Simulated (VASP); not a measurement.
A run of VASP 6.6.1:

The input INCAR:

```
  PREC = Accurate
  ENCUT = 400
  EDIFF = 1E-6
  ISMEAR = 0
  SIGMA = 0.01
  LREAL = Auto
  LASPH = True
  NELM = 200
  ALGO = Normal
  ISIF = 2
  LWAVE = False
  LCHARG = True
  ISPIN = 2
  MAGMOM = 0 0 0.01 0.01 0 0.01 0.01 0.01 0.01 0.01 0.01 0 0 0 0 0.02 0 0.02 0 0.04 0.04 0.15 0.15 0.01 0.04 0.05 0.04 0.01 0 0 0.01 0
  LORBIT = 11
  NUPDOWN = 1.0
  GGA = PE
  LELF = True
  LVHAR = True
  NBANDS = 164
  GGA_COMPAT = False
```

KPOINTS

```
Automatic mesh
0
Gamma
  1 1 1
  0.25 0.25 0.25
```

Contents of POSCAR:

```
Zn15HSe16
1.0
   -5.6648850000      5.6648850000     -5.6648850000
    5.6648850000      5.6648850000      5.6648850000
    5.6648850000     -5.6648850000     -5.6648850000
Zn Se H
15 16 1
Direct
    0.0025196984     -0.0103440586      0.0021139658
    0.0029981064      0.2522544873      0.7393255955
    0.0094122075      0.5074720843      0.5048147983
    0.0103191914      0.7560136899      0.2571639028
    0.2482356363     -0.0002859965      0.7495247518
    0.2549439332      0.2614860337      0.5023301420
    0.2548586380      0.7519515254      0.0101471693
    0.4952471143     -0.0028253785      0.4965645566
    0.5056434568      0.2660749103      0.2530559513
    0.5063574005      0.5033700029      0.0166880409
    0.4955391414      0.7463957701      0.7467064173
    0.7490403964      0.0012455948      0.2499572551
    0.7427375810      0.2560844645      0.0055307691
    0.7492078289      0.5002886704      0.7508749763
    0.7370160573      0.7386677245      0.4878987797
    0.0032337503      0.0050655973      0.2554891096
   -0.0190613590      0.2301969311     -0.0201854375
    0.0031933426      0.5054806913      0.7542953277
   -0.0032312617      0.7522186122      0.5016685568
    0.2563245033      0.0037925702      0.0054019637
    0.2567020510      0.2556997269      0.7537222474
    0.2509360721      0.5055991627      0.4921146231
    0.2512138735      0.7425563871      0.2550429243
    0.5011645808      0.0028372950      0.7527323901
    0.5007467960      0.2519830395      0.4994745830
    0.4763663635      0.5009868845      0.2508132350
    0.5009233858      0.7496236266      0.0016219109
    0.7490602578     -0.0000263232      0.4998728747
    0.7537609734      0.2555159768      0.2565005294
    0.7541100124      0.5071577169      0.0052636062
    0.7492058098      0.7501226051      0.7493932946
    0.1365037095      0.3797716165      0.1295834547
```

Potentials or basis: VASP PAW PBE potentials, release 64 (Zn, Se, H).

Launch:

```bash
$ cat potpaw_PBE.64/Zn/POTCAR potpaw_PBE.64/Se/POTCAR potpaw_PBE.64/H/POTCAR > POTCAR
$ mpirun -np 1 vasp_std > vasp.out
```

Hardware: 1 thread of Intel(R) Xeon(R) Platinum 8259CL CPU @ 2.50GHz (Skylake/Cascade Lake), with other jobs on the host.

Problem. Estimate the wall time of this run.

Solution. Wall time 9.8 min on 1 thread of Intel(R) Xeon(R) Platinum 8259CL CPU @ 2.50GHz (Skylake/Cascade Lake) (shared host), peak memory 0.8 GiB. Counts: scf iterations 19, k points 1.
